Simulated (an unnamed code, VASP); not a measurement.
**Li2O: VASP beside the unnamed code**

```xyz
3
Lattice="0.0000 2.2937 2.2937 2.2937 0.0000 2.2937 2.2937 2.2937 0.0000" Properties=species:S:1:pos:R:3 pbc="T T T"
Li    1.0150    1.1469    1.1469
Li    3.3087    3.4406    3.4406
O     0.1144    0.0000    0.0000
```

Change from the starting cell: mode 4 frozen in at -0.133 Å, equal normal strain along x, y and z -0.0083.

Alike in both runs: task single point; functional PBE; k mesh 8 × 8 × 8; occupations gaussian, width 0.05 eV; no spin polarisation.

```csv
,VASP,unnamed code
version,VASP 6.6.1,unnamed code
potentials or method,"VASP PAW PBE potentials, release 64 (Li_sv, O), cutoff 750 eV","scalar-relativistic, plane waves, PAW"
valence electrons in the cell,12,12
```

The unnamed code gave:

* gap on the k mesh at the Fermi level (eV): 4.87
* least direct gap on the mesh (eV): 5.27
* pressure (GPa): 5.3
* traceless stress, the component that is largest in VASP (GPa): -1.92
* rms of the force components (eV/Å): 0.523

What did VASP give for the same quantities?

gap on the k mesh at the Fermi level (eV): 4.86; least direct gap on the mesh (eV): 5.27; pressure (GPa): 5.2; traceless stress, the component that is largest in VASP (GPa): -2.05; rms of the force components (eV/Å): 0.542.

Atom by atom the forces differ by 0.019 eV/Å (rms over components). The functional is the same, so the differences come from potentials, cutoffs and numerics.

Time and hardware:

- unnamed code: 1.5 s of wall time on 1 thread of an Arm Neoverse V2, started by `dft run input.yaml --threads 1 --pin off --max-ram 2048MiB --backend cpu --events-out ev --progress --plain --runs-dir out`.

Each time is that of a single run on a shared host, so it is rough. A run may also have computed things that aren't shown. The unnamed code was a development build.
